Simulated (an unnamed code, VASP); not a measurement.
K: VASP beside the unnamed code

```
K
1.0
     2.57488   -4.20616    0.00676
     2.57488    4.20616   -0.00676
     0.00000   -0.01305    8.14880
K
2
Cartesian
  2.5749 -2.7368 1.9909
  2.5749 2.7237 6.1579
```

Alike in both runs: task single point; functional PBEsol; k mesh 8 × 8 × 6; occupations gaussian, width 0.1 eV; no spin polarisation.

|  | VASP | unnamed code |
| --- | --- | --- |
| version | VASP 6.6.1 | unnamed code |
| potentials or method | VASP PAW PBE potentials, release 64 (K_sv), cutoff 520 eV | scalar-relativistic, plane waves, PAW |
| valence electrons in the cell | 18 | 18 |

VASP gave:

- gap on the k mesh at the Fermi level (eV): none
- pressure (GPa): -0.5
- traceless stress, the component that is largest in VASP (GPa): 0.07
- rms of the force components (eV/Å): 0.013

Task: What did the unnamed code give for the same quantities?

Result: gap on the k mesh at the Fermi level (eV): none; pressure (GPa): -0.5; traceless stress, the component that is largest in VASP (GPa): 0.07; rms of the force components (eV/Å): 0.012.

VASP's potentials were made for PBE, not for PBEsol. Atom by atom the forces differ by 0.000 eV/Å (rms over components). A gap of «none» marks a metal or a gap that the smearing closes. The functional is the same, so the differences come from potentials, cutoffs and numerics.
